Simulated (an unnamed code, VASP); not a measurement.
# WSeS: VASP beside the unnamed code

```
Se W S
1.0
     3.15732    0.00000    0.00000
    -1.57866    2.73432    0.00000
     0.00000    0.00000   24.52000
Se W S
1 1 1
Direct
  0.33333 0.66667 0.55624
  0.66667 0.33333 0.62656
  0.33333 0.66667 0.68975
```

Alike in both runs: task single point; functional PBEsol; dispersion D4; k mesh 12 × 12 × 1; occupations gaussian, width 0.04 eV; no spin polarisation.

|  | VASP | unnamed code |
| --- | --- | --- |
| version | VASP 6.6.1 | unnamed code |
| potentials or method | VASP PAW PBE potentials, release 64 (Se, W_sv, S), cutoff 400 eV | scalar-relativistic, plane waves, PAW |
| valence electrons in the cell | 26 | 36 |

|  | VASP | unnamed code | unnamed code less VASP |
| --- | --- | --- | --- |
| gap on the k mesh at the Fermi level (eV) | 1.75 | 1.75 | -0.001 |
| least direct gap on the mesh (eV) | 2.06 | 2.06 | +0.001 |
| rms of the force components (eV/Å) | 0.019 | 0.009 | -0.0100 |

VASP's potentials were made for PBE, not for PBEsol, and the unnamed code warns of the same on its side. Atom by atom the forces differ by 0.026 eV/Å (rms over components). VASP's potentials hold 26 valence electrons a cell and the unnamed code's 36, so a difference there can come from the potentials and not from the codes.

Neither program's run includes spin-orbit coupling.

Cost of the runs:

- unnamed code: 4.5 s of wall time on 2 threads of an Intel Xeon Platinum 8488C (Sapphire Rapids), started by `dft run input.yaml --threads 2 --pin off --max-ram 5120MiB --backend cpu --events-out ev --progress --plain --runs-dir out`.

Each time is that of a single run on a host shared with other jobs, which can slow it. A run may also have computed things that aren't shown. The unnamed code was a development build. These times show the scale of the cost.
